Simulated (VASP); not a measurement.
A run of VASP 6.6.1 is set up as follows.

Contents of INCAR:

```
SYSTEM = WSe2
  PREC = Accurate
  ENCUT = 400
  EDIFF = 1E-6
  ISMEAR = 0
  SIGMA = 0.1
  LREAL = .FALSE.
  LASPH = .TRUE.
  NELM = 120
  ALGO = Normal
  ISIF = 2
  LWAVE = .FALSE.
  LCHARG = .TRUE.
  LDIPOL = .TRUE.
  IDIPOL = 3
  DIPOL = 0.5 0.5 0.420
  GGA = PE
  IVDW = 12
  LELF = .TRUE.
  LVHAR = .TRUE.
  LVACPOTAV = .TRUE.
  NBANDS = 35
  GGA_COMPAT = .FALSE.
  NELMDL = -8
```

File KPOINTS:

```
regular mesh
0
G
  12 12 1
  0 0 0
```

The input POSCAR:

```
WSe2
1.0
    3.2437930916      0.0000000000      0.0000000000
   -1.6218965458      2.8092072219      0.0000000000
    0.0000000000      0.0000000000     24.4567227033
W Se
2 4
Direct
    0.0000000000      0.0000000000      0.2551110691
    0.3333333333     -0.3333333333      0.5858324601
    0.3333333333      0.6666666667      0.3262236502
    0.6666666667      0.3333333333      0.1839984880
    0.6666666667      0.3333333333      0.6569450412
    1.0000000000      0.0000000000      0.5147198790
```

Potentials or basis: VASP PAW PBE potentials, release 64 (W_sv, Se).

The run is started by

```console
$ cat potpaw_PBE.64/W_sv/POTCAR potpaw_PBE.64/Se/POTCAR > POTCAR
$ mpirun -np 1 vasp_std > vasp.out
```

Estimate the dispersion energy per atom.

-0.367 eV.

What does it give for the band gap on the k mesh?

Zero (bands 26 and 27 overlap by 0.38 eV).

Estimate the largest force.

0.117 eV/Å.

Forces in eV/Å, atoms in the order of the input:
```
W    0.000  0.000  0.024
W    0.000  0.000 -0.024
Se   0.000  0.000  0.117
Se   0.000  0.000 -0.039
Se   0.000  0.000  0.039
Se   0.000  0.000 -0.117
```

Caveat: the cell differs from its parent crystal (layers slid over each other); spin-orbit coupling is left out, which moves the levels of the heavy elements.

Timing: the PBE+D3(BJ) single point behind this (6 atoms in its input) needed 3 min of wall time on one MPI rank of Intel Xeon 8481C. The host was shared with other jobs.
